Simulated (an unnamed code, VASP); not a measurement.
Ta in VASP and in the unnamed code

```
CELL_PARAMETERS angstrom
-1.65493 1.65493 1.65493
1.65493 -1.65493 1.65493
1.65493 1.65493 -1.65493
ATOMIC_POSITIONS crystal
Ta 0.00000 0.00000 0.00000
```

Alike in both runs: task single point; functional r2SCAN; k mesh 8 × 8 × 8; occupations gaussian, width 0.1 eV; no spin polarisation.

|  | VASP | unnamed code |
| --- | --- | --- |
| version | VASP 6.6.1 | unnamed code |
| potentials or method | VASP PAW PBE potentials, release 64 (Ta_pv) | scalar-relativistic, plane waves, PAW |
| plane-wave cutoff (eV) | 520 | 600 |
| valence electrons in the cell | 11 | 13 |

|  | VASP | unnamed code | unnamed code less VASP |
| --- | --- | --- | --- |
| gap on the k mesh at the Fermi level (eV) | none | none | - |
| pressure (GPa) | -2.7 | -3.3 | -0.58 |

VASP's potentials were made for PBE, not for r2SCAN. A gap of «none» marks a metal or a gap that the smearing closes. With one functional, cell and mesh, what is left measures potentials, basis and numerics. VASP's potentials hold 11 valence electrons a cell and the unnamed code's 13, so a difference there can come from the potentials and not from the codes.

Spin-orbit coupling is off throughout.

Run times:

|  | VASP | unnamed code |
| --- | --- | --- |
| wall time | not given | 7.8 s |
| run on | 1 core | 4 threads |
| processor | Intel Xeon Platinum 8375C (Ice Lake) | Intel Xeon Platinum 8259CL (Skylake/Cascade Lake) |
| launch command | `mpirun -np 1 vasp_std > vasp.out` | `dft run input.yaml --threads 4 --pin off --max-ram 10240MiB --backend cpu --events-out ev --progress --plain --runs-dir out` |

Each time is that of a single run on a host shared with other jobs, which can slow it. A time includes anything else that the run computed. The unnamed code was a development build. These times show the scale of the cost.
